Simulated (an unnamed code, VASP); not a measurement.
## InP: VASP beside the unnamed code

```
CELL_PARAMETERS angstrom
-0.02406 2.98543 3.00949
2.98543 -0.02406 3.00949
2.96138 2.96138 0.00000
ATOMIC_POSITIONS crystal
In 0.99880 0.99880 0.00120
P 0.25120 0.25120 0.24880
```

Change from the starting cell: strained cell.

Alike in both runs: task relaxation of the atoms; functional PBE; k mesh 10 × 10 × 10; occupations gaussian, width 0.02 eV; no spin polarisation.

|  | VASP | unnamed code |
| --- | --- | --- |
| version | VASP 6.6.1 | unnamed code |
| potentials or method | VASP PAW PBE potentials, release 64 (In_d, P), cutoff 450 eV | scalar-relativistic, plane waves, PAW |
| valence electrons in the cell | 18 | 18 |

```tsv
	VASP	unnamed code	unnamed code less VASP
gap on the k mesh at the Fermi level, each at its own relaxed structure (eV)	0.30	0.30	+0.002
```

The unnamed code's warnings: stress scf threshold loose.

Noted on VASP's run: the relaxation stopped at its first step, so nothing moved.

Run times:

- unnamed code: 6.1 s of wall time on 3 threads of an Intel Xeon at 2.3 GHz, started by `dft run input.yaml --threads 3 --pin off --max-ram 6144MiB --backend cpu --events-out ev --progress --plain --runs-dir out`.

Each time is that of a single run on a shared host, so it is rough. The unnamed code's time covers its whole relaxation, of 2 steps. The unnamed code was a development build. These times show the scale of the cost.
